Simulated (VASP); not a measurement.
Set up this calculation in VASP 6.6.1, as the native input.

```yaml
Task: single point
Functional: PBE
Potentials_or_basis: VASP PAW PBE potentials, release 64 (Ge_d, Pt)
Cutoff: 500 eV
k_mesh: 5 × 5 × 3
Occupations: gaussian, width 0.2 eV
Spin: no spin polarisation
Dipole_correction: no
Further_INCAR_settings: ALGO = Normal; EDIFF = 1e-06; NBANDS = 37
```

The structure of Ge2Pt3 lies in POSCAR:

```
Ge2Pt3
1.0
    3.6356156786      0.0000000000      0.0000000000
    0.0000000000      3.6356156786      0.0000000000
    0.0000000000      0.0000000000      6.4473775879
Ge Pt
2 3
Direct
    0.5000000000      0.0000000000      0.2543774510
    0.0000000000      0.5000000000      0.7456225490
    0.0000000000      0.0000000000      0.0000000000
    0.5000000000      0.0000000000      0.6373902497
    0.0000000000      0.5000000000      0.3626097503
```

The cell was generated, and may not be a known phase.

These files were run (other wordings do the same):

INCAR

```
PREC = Accurate
ENCUT = 500
EDIFF = 1E-6
ISMEAR = 0
SIGMA = 0.2
LREAL = False
LASPH = True
NELM = 120
ALGO = Normal
ISIF = 2
LWAVE = False
LCHARG = False
GGA = PE
NBANDS = 37
GGA_COMPAT = False
```

KPOINTS

```
regular mesh
0
Gamma
  5 5 3
```

Potentials or basis: VASP PAW PBE potentials, release 64 (Ge_d, Pt).

Command:

```sh
$ cat potpaw_PBE.64/Ge_d/POTCAR potpaw_PBE.64/Pt/POTCAR > POTCAR
$ mpirun -np 1 vasp_std > vasp.out
```

It gave:

The pressure is -0.1 GPa, the largest force is 0.022 eV/Å and the band gap on the k mesh is zero (bands 29 and 30 overlap by 1.58 eV).

Caveat: spin-orbit coupling is left out, which moves the levels of the heavy elements.

It took 63 s on 1 thread of Intel(R) Xeon(R) Processor (Emerald Rapids) (shared host), peak memory 0.2 GiB.
